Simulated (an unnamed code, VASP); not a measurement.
# ReS in VASP and in the unnamed code

File INCAR:

```
  ALGO = Normal
  EDIFF = 1E-6
  ENCUT = 520
  GGA = PE
  ISIF = 2
  ISMEAR = 0
  ISPIN = 2
  LASPH = T
  LCHARG = F
  LMAXMIX = 4
  LORBIT = 11
  LREAL = F
  LWAVE = F
  MAGMOM = 0.05 0
  NBANDS = 18
  NELM = 150
  PREC = Accurate
  SIGMA = 0.05
```

The input KPOINTS:

```
k-points
0
Gamma
  12 12 12
```

POSCAR

```
ReS
1.0
    0.0000000000      2.5694184690      2.5694184690
    2.5694184690      0.0000000000      2.5694184690
    2.5694184690      2.5694184690      0.0000000000
Re S
1 1
Direct
    0.0000000000      0.0000000000      0.0000000000
    0.2500000000      0.2500000000      0.2500000000
```

Input for the unnamed code:

```yaml
crystal:
  lattice:
    - [0.0, 2.569418469, 2.569418469]
    - [2.569418469, 0.0, 2.569418469]
    - [2.569418469, 2.569418469, 0.0]
  atoms:
    - { symbol: Re, position: [0.0, 0.0, 0.0], spin: 0.05 }
    - { symbol: S, position: [0.25, 0.25, 0.25] }
basis:
  ecutwfc: 420
  ecutrho_ratio: 4
kpoints:
  mp_grid: { grid: [12, 12, 12] }
hamiltonian:
  xc: pbe
scf:
  occupations: { method: gaussian, width: 0.05 }
output:
  forces: true
  stress: true
  eigenvalues: true
  populations: true
magnetization:
  spin_polarized: true
```

Alike in both runs: task single point; functional PBE; k mesh 12 × 12 × 12; occupations gaussian, width 0.05 eV; collinear spin.

|  | VASP | unnamed code |
| --- | --- | --- |
| version | VASP 6.6.1 | unnamed code |
| potentials or method | VASP PAW PBE potentials, release 64 (Re, S) | scalar-relativistic, plane waves, PAW |
| plane-wave cutoff (eV) | 520 | 420 |
| valence electrons in the cell | 13 | 21 |

The unnamed code gave:

| Item | Value |
| --- | --- |
| gap on the k mesh at the Fermi level (eV) | none |
| pressure (GPa) | 11.4 |
| net moment per atom (μB) | 0.00 |

Q: What did VASP give for the same quantities?

A: gap on the k mesh at the Fermi level (eV): none; pressure (GPa): 13.3; net moment per atom (μB): 0.00.

A gap of «none» marks a metal or a gap that the smearing closes. The functional is the same, so the differences come from potentials, cutoffs and numerics. VASP's potentials hold 13 valence electrons a cell and the unnamed code's 21, so a difference there can come from the potentials and not from the codes. The unnamed code's warnings: seeded moment not kept.

Neither program's run includes spin-orbit coupling.

Cost of the runs:

|  | VASP | unnamed code |
| --- | --- | --- |
| wall time | not given | 4.9 s |
| run on | 1 core | 2 threads |
| processor | AMD EPYC 9R45 (Zen 5) | Arm Neoverse V2 |
| launch command | `mpirun -np 1 vasp_std > vasp.out` | `dft run input.yaml --threads 2 --pin off --max-ram 2662MiB --backend cpu --events-out ev --progress --plain --runs-dir out` |

Each time is that of a single run on a shared host, so it is rough. A time includes anything else that the run computed. The unnamed code was a development build.
